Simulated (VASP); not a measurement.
# AlAs (F-43m) in VASP: single point with PBEsol

Aim: the single point of AlAs with PBEsol.

All numbers are computed with VASP 6.6.1; they aren't measurements. Logs are shortened: lines on timing, memory, paths and dates and some standing lists are left out, and cuts for length are marked.

**1. The cell of the first run**

The structure is cubic, space group F-43m (No. 216). Conventional cell: a = 5.735 Å, b = 5.735 Å, c = 5.735 Å, α = 90.00°, β = 90.00°, γ = 90.00°. Al (site symmetry -43m) has 4 As at 2.48 Å within 3.3 Å. Within 3.3 Å of As (site symmetry -43m) lie 4 Al at 2.48 Å.

**2. Single point, PBEsol (23.58 Å³/atom)**

INCAR reads:

```
SYSTEM = AlAs
ALGO     = Normal         ! electronic algorithm
EDIFF    = 1E-6           ! SCF threshold, eV
ENCUT    = 500            ! plane-wave cutoff, eV
GGA      = PS             ! functional
GGA_COMPAT= .FALSE.      
ISIF     = 2              ! what is computed and relaxed
ISMEAR   = -1             ! smearing method
LASPH    = .TRUE.         ! aspherical terms in the spheres
LCHARG   = .TRUE.         ! write CHGCAR
LELF     = .TRUE.         ! ELF
LREAL    = .FALSE.        ! projectors in reciprocal space
LVHAR    = .TRUE.       
LWAVE    = .FALSE.        ! write WAVECAR
NBANDS   = 11             ! bands
NELM     = 120            ! most SCF steps
PREC     = Accurate       ! precision mode
SIGMA    = 0.05           ! smearing width, eV
```

KPOINTS reads:

```
k-points
0
G
  11 11 11
  0 0 0
```

POSCAR reads:

```
AlAs
1.0
    0.0000000000      2.8676463766      2.8676463766
    2.8676463766      0.0000000000      2.8676463766
    2.8676463766      2.8676463766      0.0000000000
Al As
1 1
Direct
    0.0000000000      0.0000000000      0.0000000000
    0.7500000000      0.7500000000      0.7500000000
```

Potentials or basis: VASP PAW PBE potentials, release 64 (Al, As).

Launch:

```sh
> cat potpaw_PBE.64/Al/POTCAR potpaw_PBE.64/As/POTCAR > POTCAR
> mpirun -np 1 vasp_std > vasp.out
```

OUTCAR:

```text
SYSTEM = AlAs
   EDIFF = 1E-6
   ENCUT = 500
   GGA = PS
   ISIF = 2
   ISMEAR = -1
   LASPH = .TRUE.
   LREAL = .FALSE.
   NELM = 120
   PREC = Accurate

 ion  position               nearest neighbor table
   1  0.000  0.000  0.000-   2 2.48   2 2.48   2 2.48   2 2.48
   2  0.750  0.750  0.750-   1 2.48   1 2.48   1 2.48   1 2.48

  LATTYP: Found a face centered cubic cell.
 ALAT       =     5.7352927532

  Lattice vectors:

 A1 = (   0.0000000000,   2.8676463766,   2.8676463766)
 A2 = (   2.8676463766,   0.0000000000,   2.8676463766)
 A3 = (   2.8676463766,   2.8676463766,   0.0000000000)

Analysis of symmetry for initial positions (statically):
=====================================================================
 Subroutine PRICEL returns:
 Original cell was already a primitive cell.

 Routine SETGRP: Setting up the symmetry group for a
 face centered cubic supercell.

 Subroutine GETGRP returns: Found 24 space group operations
 (whereof 24 operations were pure point group operations)
 out of a pool of 48 trial point group operations.

The static configuration has the point symmetry T_d .

Analysis of symmetry for dynamics (positions and initial velocities):
=====================================================================
 Subroutine PRICEL returns:
 Original cell was already a primitive cell.

 Routine SETGRP: Setting up the symmetry group for a
 face centered cubic supercell.

 Subroutine GETGRP returns: Found 24 space group operations
 (whereof 24 operations were pure point group operations)
 out of a pool of 48 trial point group operations.

The dynamic configuration has the point symmetry T_d .

 Subroutine INISYM returns: Found 24 space group operations
 (whereof 24 operations are pure point group operations),
 and found     1 'primitive' translations

----------------------------------------------------------------------------------------

                                     Primitive cell

  volume of cell :      47.1636

  direct lattice vectors                    reciprocal lattice vectors
     0.000000000  2.867646377  2.867646377    -0.174359016  0.174359016  0.174359016
     2.867646377  0.000000000  2.867646377     0.174359016 -0.174359016  0.174359016
     2.867646377  2.867646377  0.000000000     0.174359016  0.174359016 -0.174359016

  length of vectors
     4.055464398  4.055464398  4.055464398     0.301998674  0.301998674  0.301998674

  position of ions in fractional coordinates (direct lattice)
     0.000000000  0.000000000  0.000000000
     0.750000000  0.750000000  0.750000000

  ion indices of the primitive-cell ions
   primitive index   ion index
                 1           1
                 2           2

----------------------------------------------------------------------------------------

 KPOINTS: k-points

Automatic generation of k-mesh.
 Grid dimensions read from file:
 generate k-points for:   11   11   11

 Generating k-lattice:

  Cartesian coordinates                     Fractional coordinates (reciprocal lattice)
    -0.015850820  0.015850820  0.015850820     0.090909091  0.000000000  0.000000000
     0.015850820 -0.015850820  0.015850820     0.000000000  0.090909091  0.000000000
     0.015850820  0.015850820 -0.015850820     0.000000000  0.000000000  0.090909091

  Length of vectors
     0.027454425  0.027454425  0.027454425

  Shift w.r.t. Gamma in fractional coordinates (k-lattice)
     0.000000000  0.000000000  0.000000000

 Subroutine IBZKPT returns following result:
 ===========================================

 Found     56 irreducible k-points:

 Following reciprocal coordinates:
            Coordinates               Weight
  0.000000  0.000000  0.000000      1.000000
  0.090909  0.000000  0.000000      8.000000
  0.181818  0.000000  0.000000      8.000000
  0.272727  0.000000  0.000000      8.000000
  0.363636  0.000000  0.000000      8.000000
  0.454545  0.000000  0.000000      8.000000
[... 16 lines left out ...]
 -0.272727  0.181818  0.000000     24.000000
 -0.181818  0.181818  0.000000     12.000000
 [... further k-points ...]
   k-points           NKPTS =     56   k-points in BZ     NKDIM =     56   number of bands    NBANDS=     11
   number of dos      NEDOS =    301   number of ions     NIONS =      2
   total plane-waves  NPLWV =  27000
   dimension x,y,z NGX =    30 NGY =   30 NGZ =   30
   dimension x,y,z NGXF=    60 NGYF=   60 NGZF=   60
   ions per type =               1   1
   NGX,Y,Z   is equivalent  to a cutoff of  12.30, 12.30, 12.30 a.u.
   NGXF,Y,Z  is equivalent  to a cutoff of  24.60, 24.60, 24.60 a.u.
 SYSTEM =  AlAs
   PREC   = accura    normal or accurate (medium, high low for compatibility)
   ISTART =      0    job   : 0-new  1-cont  2-samecut
   ICHARG =      2    charge: 1-file 2-atom 10-const
   ISPIN  =      1    spin polarized calculation?
   LNONCOLLINEAR =      F non collinear calculations
   LSORBIT =      F    spin-orbit coupling
   LASPH  =      T    aspherical Exc in radial PAW
   ENCUT  =  500.0 eV  36.75 Ry    6.06 a.u.   7.39  7.39  7.39*2*pi/ulx,y,z
   NELM   =    120;   NELMIN=  2; NELMDL= -5     # of ELM steps
   EDIFF  = 0.1E-05   stopping-criterion for ELM
   LREAL  =      F    real-space projection
[... 7 lines left out ...]
   TEBEG  =    0.0;   TEEND  =   0.0 temperature during run
   PSTRESS=    0.0 pullay stress
   NELECT =       8.0000    total number of electrons
   NUPDOWN=      -1.0000    fix difference up-down
   EMIN   =  10.00;   EMAX   =-10.00  energy-range for DOS
   EFERMI =   0.00;   METHOD = LEGACY
   ISMEAR =    -1;   SIGMA  =   0.05  broadening in eV -4-tet -1-fermi 0-gaus
   EFERMI_NEDOS =   21; number of points for ismear=-14 and -15
   IALGO  =     38    algorithm
   IMIX   =      4    mixing-type and parameters
     AMIX     =   0.40;   BMIX     =  1.00
     AMIX_MAG =   1.60;   BMIX_MAG =  1.00
  volume/ion in A,a.u.               =      23.58       159.14
  Fermi-wavevector in a.u.,A,eV,Ry     =   0.906225  1.712516 11.173692  0.821243
  Thomas-Fermi vector in A             =   2.029887
   LORBIT       =      0    0 simple, 1 ext, 2 COOP (PROOUT), +10 PAW based schemes
   GGA     = PS    functional components
   LHFCALC =     F    Hartree Fock is set to
   AEXX    =    0.0000 exact exchange contribution
   IVDW    =     0    specifies the selected vdW correction
   LEPSILON=     F    determine dielectric tensor
   LRPA    =     F    only Hartree local field effects (RPA)
 non-spin polarized calculation
  energy-cutoff  :      500.00
  volume of cell :       47.16
 maximum number of plane-waves:      1243
 NGX is ok and might be reduce to    30
   NGX = 15   NGY = 15   NGZ = 15

 number of electron       7.9999999 magnetization

 Free energy of the ion-electron system (eV)
  ---------------------------------------------------
  ext. energy  EPLUGINS =         0.00000000
  ---------------------------------------------------
  free energy    TOTEN  =       -10.05857374 eV

  energy without entropy =      -10.05857373  energy(sigma->0) =      -10.05857373

 E-fermi :   4.1974     XC(G=0):  -9.0460

 val. band max:        3.4742005671   @ k =   0.0000   0.0000   0.0000
 cond. band min:       4.9031732350   @ k =   0.4545   0.4545   0.0000
 fundamental gap:      1.4289726679
 Fermi energy:         4.1974004223

 k-point     1 :       0.0000    0.0000    0.0000
  band No.  band energies     occupation
      1      -8.1974      2.00000
      2       3.4742      2.00000
      3       3.4742      2.00000
      4       3.4742      2.00000
      5       5.1516      0.00000
      6       7.6717      0.00000
      7       7.6717      0.00000
      8       7.6717      0.00000
      9      11.9737      0.00000
     10      12.3876      0.00000
     11      12.3876      0.00000

 k-point     2 :       0.0909    0.0000    0.0000
  band No.  band energies     occupation
      1      -8.1197      2.00000
      2       2.5557      2.00000
      3       3.3873      2.00000
      4       3.3873      2.00000
      5       5.7815      0.00000
      6       7.7913      0.00000
      7       7.8273      0.00000
      8       7.8273      0.00000
      9      11.9853      0.00000
     10      11.9853      0.00000
     11      12.4127      0.00000

 k-point     3 :       0.1818    0.0000    0.0000
  band No.  band energies     occupation
      1      -7.8954      2.00000
      2       1.1443      2.00000
      3       3.1823      2.00000
      4       3.1823      2.00000
      5       6.0282      0.00000
      6       8.1433      0.00000
      7       8.1433      0.00000
      8       8.6410      0.00000
      9      11.5670      0.00000
     10      11.5670      0.00000
     11      12.8747      0.00000

 k-point     4 :       0.2727    0.0000    0.0000
  band No.  band energies     occupation
      1      -7.5564      2.00000
      2      -0.1800      2.00000
      3       2.9579      2.00000
      4       2.9579      2.00000
      5       5.8017      0.00000
      6       8.2908      0.00000
      7       8.2908      0.00000
      8       9.9546      0.00000
      9      11.7954      0.00000
     10      11.7954      0.00000
     11      12.4998      0.00000

 k-point     5 :       0.3636    0.0000    0.0000
  band No.  band energies     occupation
      1      -7.1764      2.00000
      2      -1.2459      2.00000
      3       2.7821      2.00000
      4       2.7821      2.00000
      5       5.5622      0.00000
      6       8.2019      0.00000
      7       8.2019      0.00000
      8      10.8678      0.00000
      9      12.7236      0.00000
     10      12.7502      0.00000
     11      12.7502      0.00000
[... 211 lines left out ...]
 k-point    21 :      -0.4545    0.1818    0.0000
  band No.  band energies     occupation
      1      -6.6825      2.00000
      2      -1.7331      2.00000
      3       1.1530      2.00000
      4       2.2589      2.00000
      5       6.3142      0.00000
      6       8.2313      0.00000
      7       9.1942      0.00000
      8      10.7903      0.00000
      9      12.7034      0.00000
     10      13.7733      0.00000
     11      14.8036      0.00000

 k-point    22 :      -0.3636    0.1818    0.0000
  band No.  band energies     occupation
      1      -6.7824      2.00000
      2      -1.5292      2.00000
      3       1.0406      2.00000
      4       2.4764      2.00000
      5       6.5091      0.00000
      6       8.2653      0.00000
      7       9.0019      0.00000
      8      11.0291      0.00000
      9      12.1947      0.00000
     10      12.7817      0.00000
     11      14.6879      0.00000

 k-point    23 :      -0.2727    0.1818    0.0000
  band No.  band energies     occupation
      1      -7.0885      2.00000
      2      -0.8778      2.00000
      3       1.1623      2.00000
      4       2.7700      2.00000
      5       6.7960      0.00000
      6       8.3959      0.00000
      7       8.8217      0.00000
      8       9.8044      0.00000
      9      11.0556      0.00000
     10      13.6749      0.00000
     11      15.1538      0.00000

 k-point    24 :      -0.1818    0.1818    0.0000
  band No.  band energies     occupation
      1      -7.4411      2.00000
      2      -0.0720      2.00000
      3       1.6225      2.00000
      4       3.0632      2.00000
      5       6.9624      0.00000
      6       8.2049      0.00000
      7       8.4827      0.00000
      8       9.1933      0.00000
      9      10.6381      0.00000
     10      13.1770      0.00000
     11      14.7502      0.00000

 [... further k-points ...]
[... 5 lines left out ...]
  --------------------------------------------------------------------------------------
  -------------------------------------------------------------------------------------
  Total       -0.5632616     -0.5632616     -0.5632616     -0.0000000     -0.0000000     -0.0000000
  in kB      -19.1343611    -19.1343611    -19.1343611     -0.0000000     -0.0000000     -0.0000000
  external PRESSURE =     -19.1343611 kB  Pullay stress =       0.0000000 kB

 VOLUME and BASIS-vectors are now :
 -----------------------------------------------------------------------------
  energy-cutoff  :      500.00
  volume of cell :       47.16
      direct lattice vectors                 reciprocal lattice vectors
     0.000000000  2.867646377  2.867646377    -0.174359016  0.174359016  0.174359016
     2.867646377  0.000000000  2.867646377     0.174359016 -0.174359016  0.174359016
     2.867646377  2.867646377  0.000000000     0.174359016  0.174359016 -0.174359016

 POSITION                                       TOTAL-FORCE (eV/Angst)
 -----------------------------------------------------------------------------------
      0.00000      0.00000      0.00000         0.000000      0.000000      0.000000
      4.30147      4.30147      4.30147        -0.000000     -0.000000     -0.000000
 -----------------------------------------------------------------------------------
    total drift:                               -0.000000     -0.000000     -0.000000

  FREE ENERGIE OF THE ION-ELECTRON SYSTEM (eV)
  ---------------------------------------------------
  free  energy   TOTEN  =       -10.0585737381 eV

  energy  without entropy=      -10.0585737269  energy(sigma->0) =      -10.05857373
```

It took 20 s on 1 thread of AMD EPYC 7R43 (Zen 3), shared host; peak memory 0.15 GiB.

What came out:

```yaml
Free_energy: -10.0586 eV
Pressure: -1.9 GPa
Band_gap_on_the_k_mesh: 1.43 eV (least direct gap 1.68 eV)
```

Caveat: the PAW data sets were made with another functional, which shifts forces and pressure a little; an odd mesh through Γ misses points on the zone boundary, where band edges can lie.
